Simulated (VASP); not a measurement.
## Ge: single point with PBE

Ge, a slab with vacuum:

```
Ge
1.0
     4.05100    0.00000    0.00000
    -2.02550    3.50827    0.00000
     0.00000    0.00000   28.00000
Ge
2
Direct
  0.33333 0.66667 0.51039
  0.66667 0.33333 0.48961
```

* Program: VASP 6.6.1
* Task: single point
* Functional: PBE
* Potentials or basis: VASP PAW PBE potentials, release 64 (Ge_d)
* Cutoff: 520 eV
* k mesh: 12 × 12 × 1
* Occupations: gaussian, width 0.1 eV
* Spin: no spin polarisation

```
Largest force          : 0.307 eV/Å
Band gap on the k mesh : zero (filled and empty bands touch)
```

Forces in eV/Å, atoms in the order of the input:
```
Ge   0.000  0.000  0.307
Ge   0.000  0.000 -0.307
```

Levels at points of the mesh, in eV from the Fermi level:
| k point | band 12 | band 13 | band 14 | band 15 | band 16 | band 17 |
| --- | --- | --- | --- | --- | --- | --- |
| (0.00, 0.00, 0.00) | -3.41 | -0.78 | -0.78 | 0.07 | 2.49 | 3.68 |
| (0.50, 0.00, 0.00) | -7.62 | -2.30 | -1.13 | 0.73 | 1.33 | 5.56 |

Run time: 2.5 min on 1 thread of Intel(R) Xeon(R) Platinum 8375C CPU @ 2.90GHz (Ice Lake), on a shared host, peak memory 0.51 GiB.
